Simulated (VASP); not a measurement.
Write the native input for VASP 6.6.1 that does the following.

```
Task                   : single point
Functional             : PBE
Potentials or basis    : VASP PAW PBE potentials, release 64 (W_sv, Br, F)
Cutoff                 : 520 eV
k mesh                 : 8 × 8 × 8
Occupations            : gaussian, width 0.1 eV
Spin                   : collinear spin
Starting moments       : [4.58, -0.53, -0.16, -0.16, -0.16, -0.16] μB
Dipole correction      : no
Further INCAR settings : ALGO = Normal; EDIFF = 1e-06; NBANDS = 38
```

The structure of WBrF4 lies in POSCAR:

```
WBrF4
1.0
    0.0000000000      4.2825576038      4.2825576038
    4.2825576038      0.0000000000      4.2825576038
    4.2825576038      4.2825576038      0.0000000000
W Br F
1 1 4
Direct
    0.5000000000      0.5000000000      0.5000000000
    0.0000000000      0.0000000000      0.0000000000
    0.8625208646      0.8625208646      0.4124374061
    0.8625208646      0.4124374061      0.8625208646
    0.4124374061      0.8625208646      0.8625208646
    0.8625208646      0.8625208646      0.8625208646
```

The cell was generated, and may not be a known phase.

The input as run:

INCAR

```
SYSTEM = WBrF4
ALGO = Normal ; EDIFF = 1E-6
ENCUT = 520 ; GGA = PE
ISIF = 2 ; ISMEAR = 0
ISPIN = 2 ; LASPH = .TRUE.
LCHARG = .FALSE. ; LMAXMIX = 4
LORBIT = 11 ; LREAL = .FALSE.
LWAVE = .FALSE. ; MAGMOM = 4.58 -0.53 -0.16 -0.16 -0.16 -0.16
NBANDS = 38 ; NELM = 150
PREC = Accurate ; SIGMA = 0.1
```

KPOINTS

```
k-points
0
G
  8 8 8
  0 0 0
```

Potentials or basis: VASP PAW PBE potentials, release 64 (W_sv, Br, F).

The run is started by

```bash
$ cat potpaw_PBE.64/W_sv/POTCAR potpaw_PBE.64/Br/POTCAR potpaw_PBE.64/F/POTCAR > POTCAR
$ mpirun -np 1 vasp_std > vasp.out
```

It gave:

The pressure is -0.4 GPa. The largest force is 0.026 eV/Å. The net moment is 5.61 μB per cell and the site moments are W +3.63; Br +0.16; F +0.07 μB. The valence electrons inside the program's atomic spheres are W 11.59; Br 4.45; F 5.95.

It took 26 min on 1 thread of Intel Xeon 8481C (shared host), peak memory 0.59 GiB.
